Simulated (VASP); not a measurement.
A run of VASP 6.6.1 is set up as follows.

Contents of INCAR:

```
SYSTEM = TiB2
PREC = Accurate ; ENCUT = 520
EDIFF = 1E-6 ; ISMEAR = 0
SIGMA = 0.1 ; LREAL = .False.
LASPH = .True. ; NELM = 60
ALGO = Normal ; ISIF = 2
LWAVE = .False. ; LCHARG = .True.
GGA = PE ; LELF = .True.
LVHAR = .True. ; NBANDS = 16
```

Contents of KPOINTS:

```
regular mesh
0
Gamma
  16 16 14
  0 0 0
```

POSCAR

```
TiB2
1.0
    3.0320894355      0.0000000000      0.0000000000
   -1.5160447178      2.6258664777      0.0000000000
    0.0000000000      0.0000000000      3.2237725554
Ti B
1 2
Direct
    0.0000000000      0.0000000000      0.0000000000
    0.3333333333      0.6666666667      0.5000000000
    0.6666666667      0.3333333333      0.5000000000
```

Potentials or basis: VASP PAW PBE potentials, release 64 (Ti_sv, B).

Command:

```bash
$ cat potpaw_PBE.64/Ti_sv/POTCAR potpaw_PBE.64/B/POTCAR > POTCAR
$ mpirun -np 1 vasp_std > vasp.out
```

Problem. What does it give for the band gap on the k mesh?

Solution. Zero (bands 9 and 10 overlap by 0.60 eV).

Problem. What does it give for the pressure?

Solution. 0.2 GPa.

A run of the PBE single point behind this (3 atoms in its input) took 52 s on one MPI rank of Intel Xeon Platinum 8259CL (Skylake/Cascade Lake). The host was shared with other jobs, which can slow a run.
